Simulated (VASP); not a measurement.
A run of VASP 6.6.1:

File POSCAR:

```
Zn14SnS16
1.0
   -5.4436607500      5.4436607500     -5.4436607500
    5.4436607500      5.4436607500      5.4436607500
    5.4436607500     -5.4436607500     -5.4436607500
Sn Zn S
1 14 16
Direct
    0.2495891400      0.4876914300      0.2483472300
   -0.0170386700      0.2168675500      0.7301125900
   -0.0014407100      0.4920412800      0.5073843800
   -0.0026314000      0.7515896600      0.2354650800
    0.2351749900     -0.0081552400      0.7429665900
    0.2485870400      0.2445742700      0.5002931400
    0.2367052200      0.7515914500     -0.0038756300
    0.4958439500      0.0026717900      0.4946077900
    0.5015396300      0.2445708000      0.2473440600
    0.5086196000      0.4920401600     -0.0026865700
    0.5049591900      0.7514912500      0.7690679900
    0.7442060900     -0.0081538900      0.2339380100
    0.7313554300      0.2168728800     -0.0182776900
    0.7574511300      0.5001269700      0.7562076300
    0.7703084800      0.7514859600      0.5037095600
   -0.0026769700     -0.0089531100      0.7569350500
   -0.0043079500      0.2401585900      0.4939338200
   -0.0102471600      0.4904866300      0.2457145600
   -0.0045115500      0.7499672000     -0.0057512600
    0.2458211400     -0.0076465700      0.4949545500
    0.2422367900      0.2292319500      0.2409909800
    0.2469515400      0.4904869100     -0.0114922500
    0.2469748700      0.7435365000      0.7469546400
    0.4961943000     -0.0076498700      0.2445836300
    0.4951728300      0.2401583400     -0.0055511500
    0.4984450800      0.4926160400      0.7469147700
    0.5065719500      0.7519846900      0.5053286400
    0.7581778100     -0.0089450100     -0.0039123900
    0.7465966900      0.2411884000      0.7453555500
    0.7481563000      0.4926144300      0.4972003000
    0.7481967300      0.7435351600      0.2457298000
```

The input INCAR.step1:

```
SYSTEM = Zn14SnS16
ALGO = Normal ; EDIFF = 1E-5
ENCUT = 440 ; GGA = PE
GGA_COMPAT = .FALSE. ; ISIF = 2
ISMEAR = -1 ; LASPH = .TRUE.
LCHARG = .FALSE. ; LREAL = Auto
LWAVE = .TRUE. ; NBANDS = 160
NELM = 120 ; PREC = Accurate
SIGMA = 0.01
```

The input INCAR.step2:

```
SYSTEM = Zn14SnS16
AEXX = 0.1 ; ALGO = Normal
EDIFF = 1E-6 ; ENCUT = 440
GGA_COMPAT = .FALSE. ; ISIF = 2
ISMEAR = -1 ; ISTART = 1
LASPH = .TRUE. ; LCHARG = .FALSE.
LHFCALC = .TRUE. ; LMIXTAU = .TRUE.
LREAL = Auto ; LWAVE = .FALSE.
METAGGA = R2SCAN ; NBANDS = 160
NELM = 120 ; PREC = Accurate
PRECFOCK = Fast ; SIGMA = 0.01
```

The input KPOINTS:

```
k-points
0
G
  1 1 1
  0 0 0
```

Potentials or basis: VASP PAW PBE potentials, release 64 (Sn_d, Zn, S).

Run with:

```console
$ cat potpaw_PBE.64/Sn_d/POTCAR potpaw_PBE.64/Zn/POTCAR potpaw_PBE.64/S/POTCAR > POTCAR
$ cp INCAR.step1 INCAR
$ mpirun -np 1 vasp_gam > vasp.out
$ cp INCAR.step2 INCAR
$ mpirun -np 1 vasp_gam > vasp.out
```

Hardware: 1 thread of Intel Xeon 8259CL, on a shared host.

How long does it take, and how much memory?

Run time: 32 min on 1 thread of Intel Xeon 8259CL (shared host), peak memory 0.88 GiB. Counts: k points 1.
